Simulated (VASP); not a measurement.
Runs of VASP 6.6.1 on Sn. The structure is that of space group Fd-3m (No. 227), or close to it. The cells are those of the table. This isn't the form of Sn at room conditions, which is tetragonal (white tin).

```tsv
task	level	potentials or basis	cell	cutoff (eV)	gap on the mesh (eV)	pressure (GPa)
electric field gradients	PBEsol	VASP PAW PBE potentials, release 64 (Sn_d)	a = 4.573 Å, angles 60.0°, 2 atoms	400	none	1.5
electric field gradients	LDA	VASP PAW LDA potentials, release 64 (Sn_d)	a = 4.573 Å, angles 60.0°, 2 atoms	400	none	(a)
single point	PBEsol	VASP PAW PBE potentials, release 64 (Sn_d)	a = 4.625 Å, angles 60.0°, 2 atoms	500	none	-0.1
single point	PBEsol	VASP PAW PBE potentials, release 64 (Sn_d)	a = 4.603 Å, angles 60.0°, 2 atoms	500	none	(b)
electric field gradients	r2SCAN	VASP PAW PBE potentials, release 64 (Sn_d)	a = 4.573 Å, angles 60.0°, 2 atoms	440	none	2.3
```

Alike in all rows: no spin polarisation; k mesh 9 × 9 × 9; smearing fermi-dirac 0.05 eV.

**Question.** Estimate the missing entries.

**Answer.** (a) 0.2; (b) 0.6.

Caveats: spin-orbit coupling is left out, which moves the levels of the heavy elements; the PAW data sets were made with another functional, which shifts forces and pressure a little (at least some runs).

A k mesh can miss the band edges, and the runs leave out spin-orbit coupling on Sn.

A gap of «none» marks levels without a gap at the run's occupations.

Run times: 5 timed runs behind this (inputs of 2 atoms) needed 29 s to 1.8 min of wall time each (median 55 s), on one MPI rank of Intel Xeon (Emerald Rapids) or Intel Xeon 8481C. Launch command: `mpirun -np 1 vasp_std > vasp.out`. The hosts were shared with other jobs.
